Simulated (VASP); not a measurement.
# Al12H3C in VASP: a series of runs, part 2 of 2

VASP 6.6.1. Earlier steps stand in the parts before.

## (4) Single point, PBE

The input, INCAR:

```
ALGO     = Normal         # electronic algorithm
EDIFF    = 1E-6           # SCF threshold, eV
ENCUT    = 520            # plane-wave cutoff, eV
GGA      = PE             # functional
GGA_COMPAT= False        
ISIF     = 2              # what is computed and relaxed
ISMEAR   = -1             # smearing method
LASPH    = True           # aspherical terms in the spheres
LCHARG   = False          # write CHGCAR
LREAL    = False          # projectors in reciprocal space
LWAVE    = False          # write WAVECAR
NBANDS   = 36             # bands
NELM     = 120            # most SCF steps
NELMDL   = -8           
PREC     = Accurate       # precision mode
SIGMA    = 0.05           # smearing width, eV
```

The input, KPOINTS:

```
k-points
0
Gamma
  3 3 1
```

The input, POSCAR:

```
Al12H3C
1.0
    5.7275650000      0.0000000000      0.0000000000
    2.8637820000      4.9602170000      0.0000000000
    0.0000000000      0.0000000000     16.6765370000
Al C H
12 1 3
Direct
    0.1666666208      0.1666667003      0.0599644878
    0.6666667081      0.1666667003      0.0599644878
    0.1666666712      0.6666665995      0.0599644878
    0.6666667585      0.6666665995      0.0599644878
   -0.1704108552      0.3330338169      0.1959622672
    0.3286245217      0.3305732390      0.1977200662
   -0.1695572577      0.8323905990      0.1993341303
    0.3289348653      0.8360954773      0.1971101075
    0.0011357550      0.0134199774      0.3355737465
    0.5504314119     -0.0173381527      0.3432403862
    0.0062656821      0.4934792167      0.3353130209
    0.5024412605      0.5017078890      0.3278632128
    0.2197335153      0.1230317141      0.4125625122
    0.8778126753     -0.1812743273      0.3996835194
    0.1716341495      0.2927821505      0.4539256561
    0.2278099447     -0.0356938013      0.4524701981
```

Potentials or basis: VASP PAW PBE potentials, release 64 (Al, C, H).

The run is started by

```bash
$ cat potpaw_PBE.64/Al/POTCAR potpaw_PBE.64/C/POTCAR potpaw_PBE.64/H/POTCAR > POTCAR
$ mpirun -np 1 vasp_std > vasp.out
```

OUTCAR:

```text
EDIFF = 1E-6
   ENCUT = 520
   GGA = PE
   ISIF = 2
   ISMEAR = -1
   LASPH = True
   LREAL = False
   NELM = 120
   NELMDL = -8
   PREC = Accurate

 ion  position               nearest neighbor table
   1  0.167  0.167  0.060-   6 2.81   8 2.81   5 2.82   2 2.86   4 2.86   3 2.86   3 2.86   2 2.86
                             4 2.86
   2  0.667  0.167  0.060-   5 2.79   6 2.84   7 2.86   1 2.86   4 2.86   3 2.86   3 2.86   4 2.86
                             1 2.86
   3  0.167  0.667  0.060-   8 2.82   6 2.84   7 2.86   4 2.86   1 2.86   2 2.86   2 2.86   1 2.86
                             4 2.86
   4  0.667  0.667  0.060-   5 2.81   8 2.84   7 2.84   3 2.86   1 2.86   2 2.86   2 2.86   3 2.86
                             1 2.86
   5  0.830  0.333  0.196-  12 2.73   2 2.79   4 2.81   9 2.82   1 2.82   6 2.85   8 2.85   7 2.86
                            11 2.86   7 2.87   8 2.87   6 2.88
   6  0.329  0.331  0.198-  12 2.76  11 2.80   1 2.81   8 2.83   3 2.84   2 2.84   5 2.85   7 2.86
                             7 2.86   5 2.88   8 2.90  10 2.99
   7  0.830  0.832  0.199-  10 2.77  11 2.82   4 2.84   2 2.86   3 2.86   8 2.86   5 2.86   6 2.86
                             6 2.86   9 2.86   5 2.87   8 2.87
   8  0.329  0.836  0.197-  12 2.74   1 2.81   3 2.82   9 2.83   6 2.83   4 2.84   5 2.85   7 2.86
                             7 2.87   5 2.87   6 2.90  10 3.05
   9  0.001  0.013  0.336-  14 1.92  13 2.10  10 2.68  11 2.76   5 2.82   8 2.83  12 2.83   7 2.86
                            12 2.90  11 2.96  10 3.06
  10  0.550  0.983  0.343-  14 1.88  13 2.01   9 2.68  11 2.71   7 2.77  12 2.86  12 2.91   6 2.99
                            11 3.03   8 3.05   9 3.06
  11  0.006  0.493  0.335-  14 1.95  13 2.25  10 2.71   9 2.76   6 2.80   7 2.82   5 2.86  12 2.87
                            12 2.87   9 2.96  10 3.03
  12  0.502  0.502  0.328-   5 2.73   8 2.74   6 2.76   9 2.83  10 2.86  11 2.87  11 2.87   9 2.90
                            10 2.91
  13  0.220  0.123  0.413-  15 1.11  16 1.11  10 2.01   9 2.10  11 2.25
  14  0.878  0.819  0.400-  10 1.88   9 1.92  11 1.95
  15  0.172  0.293  0.454-  13 1.11
  16  0.228  0.964  0.452-  13 1.11

  LATTYP: Found a hexagonal cell.
 ALAT       =     5.7275649303
 C/A-ratio  =     2.9116277516

  Lattice vectors:

 A1 = (  -2.8637820000,  -4.9602170000,   0.0000000000)
 A2 = (   5.7275650000,   0.0000000000,   0.0000000000)
 A3 = (   0.0000000000,   0.0000000000,  16.6765370000)

Analysis of symmetry for initial positions (statically):
=====================================================================
 Subroutine PRICEL returns:
 Original cell was already a primitive cell.

 Routine SETGRP: Setting up the symmetry group for a
 hexagonal supercell.

 Subroutine GETGRP returns: Found  1 space group operations
 (whereof  1 operations were pure point group operations)
 out of a pool of 24 trial point group operations.

The static configuration has the point symmetry C_1 .

Analysis of symmetry for dynamics (positions and initial velocities):
=====================================================================
 Subroutine PRICEL returns:
 Original cell was already a primitive cell.

 Routine SETGRP: Setting up the symmetry group for a
 hexagonal supercell.

 Subroutine GETGRP returns: Found  1 space group operations
 (whereof  1 operations were pure point group operations)
 out of a pool of 24 trial point group operations.

The dynamic configuration has the point symmetry C_1 .

 Subroutine INISYM returns: Found  1 space group operations
[... 88 lines left out ...]
   number of dos      NEDOS =    301   number of ions     NIONS =     16
   total plane-waves  NPLWV = 290304
   dimension x,y,z NGX =    48 NGY =   48 NGZ =  126
   dimension x,y,z NGXF=    96 NGYF=   96 NGZF=  252
   ions per type =              12   1   3
   NGX,Y,Z   is equivalent  to a cutoff of  13.93, 13.93, 12.56 a.u.
   NGXF,Y,Z  is equivalent  to a cutoff of  27.86, 27.86, 25.12 a.u.
 SYSTEM =  unknown system
   PREC   = accura    normal or accurate (medium, high low for compatibility)
   ISTART =      0    job   : 0-new  1-cont  2-samecut
   ICHARG =      2    charge: 1-file 2-atom 10-const
   ISPIN  =      1    spin polarized calculation?
   LNONCOLLINEAR =      F non collinear calculations
   LSORBIT =      F    spin-orbit coupling
   LASPH  =      T    aspherical Exc in radial PAW
   ENCUT  =  520.0 eV  38.22 Ry    6.18 a.u.  10.65 10.65 31.01*2*pi/ulx,y,z
   NELM   =    120;   NELMIN=  2; NELMDL= -8     # of ELM steps
   EDIFF  = 0.1E-05   stopping-criterion for ELM
   LREAL  =      F    real-space projection
   EDIFFG = 0.1E-04   stopping-criterion for IOM
   NSW    =      0    number of steps for IOM
   IBRION =     -1    ionic relax: 0-MD 1-quasi-New 2-CG
   NFREE  =      0    steps in history (QN), initial steepest desc. (CG)
   ISIF   =      2    stress and relaxation
   ISYM   =      2    0-nonsym 1-usesym 2-fastsym
   POTIM  = 0.5000    time-step for ionic-motion
   TEBEG  =    0.0;   TEEND  =   0.0 temperature during run
   PSTRESS=    0.0 pullay stress
   NELECT =      43.0000    total number of electrons
   NUPDOWN=      -1.0000    fix difference up-down
   EMIN   =  10.00;   EMAX   =-10.00  energy-range for DOS
   EFERMI =   0.00;   METHOD = LEGACY
   ISMEAR =    -1;   SIGMA  =   0.05  broadening in eV -4-tet -1-fermi 0-gaus
   EFERMI_NEDOS =   21; number of points for ismear=-14 and -15
   IALGO  =     38    algorithm
   IMIX   =      4    mixing-type and parameters
     AMIX     =   0.40;   BMIX     =  1.00
     AMIX_MAG =   1.60;   BMIX_MAG =  1.00
  volume/ion in A,a.u.               =      29.61       199.83
  Fermi-wavevector in a.u.,A,eV,Ry     =   0.735708  1.390286  7.364374  0.541266
  Thomas-Fermi vector in A             =   1.828970
   LORBIT       =      0    0 simple, 1 ext, 2 COOP (PROOUT), +10 PAW based schemes
   GGA     = PE    functional components
   LHFCALC =     F    Hartree Fock is set to
   AEXX    =    0.0000 exact exchange contribution
   IVDW    =     0    specifies the selected vdW correction
   LEPSILON=     F    determine dielectric tensor
   LRPA    =     F    only Hartree local field effects (RPA)
 non-spin polarized calculation
  energy-cutoff  :      520.00
  volume of cell :      473.78
 maximum number of plane-waves:     12795
 NGX is ok and might be reduce to    42

 number of electron      43.0000000 magnetization

 Free energy of the ion-electron system (eV)
  ---------------------------------------------------
  ext. energy  EPLUGINS =         0.00000000
  ---------------------------------------------------
  free energy    TOTEN  =       -61.20153057 eV

  energy without entropy =      -61.16369232  energy(sigma->0) =      -61.18261144

 E-fermi :   1.4917     XC(G=0):  -5.6198

 val. band max:        1.4027510773   @ k =   0.3333   0.0000   0.0000
 cond. band min:       1.5686205953   @ k =   0.3333   0.3333   0.0000
 fundamental gap:      0.1658695180
 Fermi energy:         1.4917155131

 k-point     1 :       0.0000    0.0000    0.0000
  band No.  band energies     occupation
      1     -11.9686      2.00000
      2      -9.0794      2.00000
      3      -7.5080      2.00000
      4      -5.8406      2.00000
      5      -5.5206      2.00000
      6      -4.5511      2.00000
[... 169 lines left out ...]
     32       4.6191      0.00000
     33       4.9325      0.00000
 [bands above 33 left out]

------------------------ aborting loop because EDIFF is reached ----------------------------------------

  FORCE on cell =-STRESS in cart. coord.  units (eV):
  Direction    XX          YY          ZZ          XY          YZ          ZX
  --------------------------------------------------------------------------------------
  -------------------------------------------------------------------------------------
  Total       -1.7759308     -0.4137309      0.0152439      1.7952867      0.1041998      0.0658960
  in kB       -6.0056505     -1.3991104      0.0515501      6.0711061      0.3523715      0.2228399
  external PRESSURE =      -2.4510703 kB  Pullay stress =       0.0000000 kB

 VOLUME and BASIS-vectors are now :
 -----------------------------------------------------------------------------
  energy-cutoff  :      520.00
  volume of cell :      473.78
      direct lattice vectors                 reciprocal lattice vectors
     5.727565000  0.000000000  0.000000000     0.174594265 -0.100802024  0.000000000
     2.863782000  4.960217000  0.000000000     0.000000000  0.201604083  0.000000000
     0.000000000  0.000000000 16.676537000     0.000000000  0.000000000  0.059964488

 POSITION                                       TOTAL-FORCE (eV/Angst)
 -----------------------------------------------------------------------------------
      1.43189      0.82670      1.00000        -0.033988     -0.002434     -0.072985
      4.29567      0.82670      1.00000         0.005720     -0.062817     -0.073064
      2.86378      3.30681      1.00000         0.021743      0.018756      0.063962
      5.72757      3.30681      1.00000         0.021479      0.036672     -0.066066
      5.70526      1.65192      3.26797         0.008301     -0.001030      0.064351
      2.82891      1.63971      3.29729         0.025514     -0.021386      0.046558
[... 8 lines left out ...]
      1.82151      1.45226      7.56991         0.055248      0.023134      0.033965
      4.06636      4.78317      7.54564         0.002161     -0.010425      0.030388
 -----------------------------------------------------------------------------------
    total drift:                               -0.000072      0.000178     -0.000280

  FREE ENERGIE OF THE ION-ELECTRON SYSTEM (eV)
  ---------------------------------------------------
  free  energy   TOTEN  =       -61.2015305654 eV

  energy  without entropy=      -61.1636923155  energy(sigma->0) =      -61.18261144
```

It took 3.5 min on 1 thread of Intel Xeon 8481C, shared host; peak memory 0.65 GiB.

What came out:

| Property | Result |
| --- | --- |
| Free energy | -61.2015 eV |
| Largest force | 0.158 eV/Å |
| Band gap on the k mesh | zero (an odd number of electrons rules out a gap without spin polarisation) |

Forces on the atoms (eV/Å):
```
Al  -0.034 -0.002 -0.073
Al   0.006 -0.063 -0.073
Al   0.022  0.019  0.064
Al   0.021  0.037 -0.066
Al   0.008 -0.001  0.064
Al   0.026 -0.021  0.047
Al  -0.003  0.018  0.061
Al   0.007 -0.004  0.067
Al  -0.039  0.041 -0.013
Al  -0.143  0.064  0.022
Al  -0.063 -0.047 -0.019
Al   0.025 -0.041  0.004
C    0.055  0.066 -0.126
H    0.055 -0.078 -0.023
H    0.055  0.023  0.034
H    0.002 -0.010  0.030
```

Levels at points of the mesh, in eV from the Fermi level:
```
           k point  band 18  band 19  band 20  band 21  band 22  band 23  band 24  band 25
(0.00, 0.00, 0.00)    -2.82    -2.10    -1.65    -1.31    -0.58    -0.37     0.39     0.47
```

Caveat: the k points lie up to 0.42 Å⁻¹ apart, too coarse for converged energies and pressures of a metal; there is no dipole correction, which matters where the two faces differ.

## (5) The runs side by side

| cell | gap on the mesh (eV) | largest force (eV/Å) |
| --- | --- | --- |
| as given, atomic positions A | none | 1.60 |
| as given, atomic positions B | none | 0.22 |
| as given, atomic positions C | none | 0.16 |

Alike in all rows: task single point; level PBE; potentials or basis VASP PAW PBE potentials, release 64 (Al, C, H); no spin polarisation; k mesh 3 × 3 × 1; cutoff (eV) 520; smearing fermi-dirac 0.05 eV.

Caveats: all runs use coarse meshes; there is no dipole correction, which matters where the two faces differ.

Absolute energies hang on the potentials; compare differences alone.

The gap in the log of VASP goes by the Fermi energy; the results here count the filled bands.